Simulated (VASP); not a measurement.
Set up this calculation in VASP 6.6.1, as the native input.

```yaml
Task: single point
Functional: PBE
Potentials_or_basis: VASP PAW PBE potentials, release 64 (As, H)
Cutoff: 400 eV
k_mesh: 1 × 1 × 1
Occupations: gaussian, width 0.005 eV
Spin: no spin polarisation
Dipole_correction: no
Further_INCAR_settings: ALGO = Normal; EDIFF = 1e-06; NBANDS = 12; NELMDL = -8
```

The structure of AsH3 lies in POSCAR:

```
AsH3
1.0
   12.5572003111      0.0000000000      0.0000000000
    0.0000000000     13.0572003111      0.0000000000
    0.0000000000      0.0000000000     13.5572003111
As H
1 3
Direct
    0.5262628400      0.5096004700      0.4578352900
    0.5290580700      0.4128441100      0.5217632200
    0.5511202500      0.5766399000      0.5477206000
    0.4063777000      0.5214262000      0.4756737900
```

These files were run (other wordings do the same):

INCAR

```
SYSTEM = AsH3
  ALGO = Normal
  EDIFF = 1E-6
  ENCUT = 400
  GGA = PE
  GGA_COMPAT = .False.
  ISIF = 2
  ISMEAR = 0
  LASPH = .True.
  LCHARG = .True.
  LELF = .True.
  LREAL = .False.
  LVHAR = .True.
  LWAVE = .False.
  NBANDS = 12
  NELM = 120
  NELMDL = -8
  PREC = Accurate
  SIGMA = 0.005
```

KPOINTS

```
k-points
0
Gamma
  1 1 1
  0 0 0
```

Potentials or basis: VASP PAW PBE potentials, release 64 (As, H).

The run is started by

```bash
$ cat potpaw_PBE.64/As/POTCAR potpaw_PBE.64/H/POTCAR > POTCAR
$ mpirun -np 1 vasp_gam > vasp.out
```

It gave:

```
Largest force                   : 0.170 eV/Å
Gap between the frontier levels : 5.96 eV
```

It took 110 s on 1 thread of AMD EPYC 9R45 (Zen 5) (shared host), peak memory 1 GiB.
